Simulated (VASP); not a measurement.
Input of a VASP 6.6.1 run:

Contents of INCAR:

```
SYSTEM = Zr4S9
PREC = Accurate
ENCUT = 400
EDIFF = 1E-6
ISMEAR = -1
SIGMA = 0.05
LREAL = .False.
LASPH = .True.
NELM = 200
ALGO = Normal
ISIF = 2
LWAVE = .False.
LCHARG = .False.
ISPIN = 2
MAGMOM = 0 0 0 0 0 0 0 0 0 0 0 0 0
LORBIT = 11
LMAXMIX = 4
GGA = PE
IVDW = 12
NBANDS = 67
GGA_COMPAT = .False.
NELMDL = -8
```

KPOINTS

```
regular mesh
0
Gamma
  2 2 1
  0 0 0
```

The input POSCAR:

```
Zr4S9
1.0
    7.3600000000      0.0000000000      0.0000000000
   -3.6800000000      6.3739470000      0.0000000000
    0.0000000000      0.0000000000     15.9000000000
Zr S
4 9
Direct
   -0.0008293964      0.0233732725      0.1401489308
   -0.0009369449      0.4963233927      0.1398401887
    0.4952765869      0.0080607824      0.1508423270
    0.5027438203      0.5119775863      0.1811905031
    0.3059389338      0.1467528676      0.2434544025
    0.1884710058      0.3542012508      0.0610433333
    0.3045799468      0.6791245676      0.2432788050
    0.1532304173      0.8365937150      0.0577845912
    0.8313433523      0.1757736611      0.2387555346
    0.6472046067      0.3477863873      0.0681544025
    0.8794780076      0.7000853631      0.2443809434
    0.6474080802      0.8196232256      0.0683800000
    0.6416769021      0.5829788042      0.3300418239
```

Potentials or basis: VASP PAW PBE potentials, release 64 (Zr_sv, S).

The run is started by

```sh
$ cat potpaw_PBE.64/Zr_sv/POTCAR potpaw_PBE.64/S/POTCAR > POTCAR
$ mpirun -np 1 vasp_std > vasp.out
```

Problem. What does it give for the net moment?

Solution. 0.00 μB per cell.

Problem. What does it give for the band gap on the k mesh?

Solution. 0.80 eV (least direct gap 0.94 eV).

Problem. Estimate the largest force.

Solution. 0.135 eV/Å.

Forces on the atoms (eV/Å):
```
Zr  -0.004 -0.021  0.015
Zr  -0.011 -0.005  0.022
Zr   0.020  0.010  0.014
Zr   0.011  0.001  0.014
S    0.000 -0.029 -0.001
S   -0.013  0.004 -0.014
S   -0.003  0.025  0.006
S    0.015  0.028 -0.021
S   -0.005 -0.004  0.005
S   -0.011  0.003 -0.007
S   -0.075 -0.057  0.090
S   -0.003  0.006 -0.021
S    0.079  0.041 -0.102
```

Caveat: the k points lie up to 0.49 Å⁻¹ apart; there is no dipole correction, which matters where the two faces differ.

The PBE+D3(BJ) single point behind this (13 atoms in its input) took 15 min on one MPI rank of virtual AMD Turin. The host was shared with other jobs.
